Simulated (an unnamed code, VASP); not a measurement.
Two plane-wave programs on CdS

INCAR

```
PREC = Accurate
ENCUT = 630
EDIFF = 1E-6
ISMEAR = 0
SIGMA = 0.01
LREAL = False
LASPH = True
NELM = 120
ALGO = Normal
ISIF = 2
LWAVE = False
LCHARG = False
GGA = PE
NBANDS = 20
GGA_COMPAT = False
```

Contents of KPOINTS:

```
Automatic mesh
0
Gamma
  6 6 6
```

POSCAR

```
CdS
1.0
    0.0000000000      2.9333580858      2.9333580858
    2.9333580858      0.0000000000      2.9333580858
    2.9333580858      2.9333580858      0.0000000000
Cd S
1 1
Direct
    0.0000000000      0.0000000000      0.0000000000
    0.2500000000      0.2500000000      0.2500000000
```

Input for the unnamed code:

```yaml
crystal:
  lattice:
    - [0.0, 2.9333580858, 2.9333580858]
    - [2.9333580858, 0.0, 2.9333580858]
    - [2.9333580858, 2.9333580858, 0.0]
  atoms:
    - { symbol: Cd, position: [0.0, 0.0, 0.0] }
    - { symbol: S, position: [0.25, 0.25, 0.25] }
kpoints:
  mp_grid: { grid: [6, 6, 6] }
hamiltonian:
  xc: pbe
scf:
  occupations: { method: fixed }
  n_extra_bands: 4
output:
  forces: true
  stress: true
  eigenvalues: true
```

Alike in both runs: task single point; functional PBE; k mesh 6 × 6 × 6; no spin polarisation.

```csv
,VASP,unnamed code
version,VASP 6.6.1,unnamed code
potentials or method,"VASP PAW PBE potentials, release 64 (Cd_sv_GW, S)","plane waves, PAW"
plane-wave cutoff (eV),630,420
occupations,"gaussian, width 0.01 eV",fixed
valence electrons in the cell,26,26
```

|  | VASP | unnamed code | unnamed code less VASP |
| --- | --- | --- | --- |
| gap on the k mesh at the Fermi level (eV) | 1.11 | 1.11 | +0.001 |
| pressure (GPa) | 1.6 | 1.8 | +0.13 |

Time and hardware:

|  | unnamed code | VASP |
| --- | --- | --- |
| wall time | 0.72 s | not given |
| run on | 2 threads | 1 core |
| processor | Arm Neoverse V2 | AMD EPYC 7R43 (Zen 3) |
| launch command | `dft run input.yaml --threads 2 --pin off --max-ram 2764MiB --backend cpu --events-out ev --progress --plain --runs-dir out` | `mpirun -np 1 vasp_std > vasp.out` |

Each time is that of a single run on a host shared with other jobs, which can slow it. A time includes anything else that the run computed. The unnamed code was a development build.
